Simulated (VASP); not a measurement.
**AlRu: elastic constants with r2SCAN**

Crystal: AlRu.

```
Al Ru
1.0
     2.98321    0.00000    0.00000
     0.00000    2.98321    0.00000
     0.00000    0.00000    2.98321
Al Ru
1 1
Direct
  0.00000 0.00000 0.00000
  0.50000 0.50000 0.50000
```

| Property | Result |
| --- | --- |
| Program | VASP 6.6.1 |
| Task | elastic constants |
| Functional | r2SCAN |
| Potentials or basis | VASP PAW PBE potentials, release 64 (Al, Ru_pv) |
| Cutoff | 600 eV |
| k mesh | 16 × 16 × 16 |
| Occupations | fermi-dirac, width 0.1 eV |
| Spin | no spin polarisation |
| Dipole correction | no |
| Ions in elastic constants | relaxed |
| Further INCAR settings | ALGO = Normal; EDIFF = 1e-08; NBANDS = 16; IBRION = 6; POTIM = 0.015; NSW = 1; ISIF = 3 |

```
Elastic constants C11, C12, C44 : 350, 158, 135 GPa
Voigt bulk modulus              : 222 GPa
Highest phonon frequency at Γ   : 324 cm⁻¹
```

Phonon frequencies in cm⁻¹ (negative: imaginary):
| q point | frequencies |
| --- | --- |
| (0.000, 0.000, 0.000) | 0 0 0 324 324 324 |

Elastic tensor in Voigt notation (GPa, in the Cartesian axes of the cell as first typed):
```
350 158 158   0   0   0
158 350 158   0   0   0
158 158 350   0   0   0
  0   0   0 135   0   0
  0   0   0   0 135   0
  0   0   0   0   0 135
```

Clamped-ion elastic tensor (GPa):
```
350 158 158   0   0   0
158 350 158   0   0   0
158 158 350   0   0   0
  0   0   0 135   0   0
  0   0   0   0 135   0
  0   0   0   0   0 135
```

It took 22 min on 4 MPI ranks on Intel(R) Xeon(R) 6975P-C (Granite Rapids), on a shared host, peak memory 0.95 GiB a rank.

Caveat: the PAW data sets were made with another functional, which shifts forces and pressure a little.
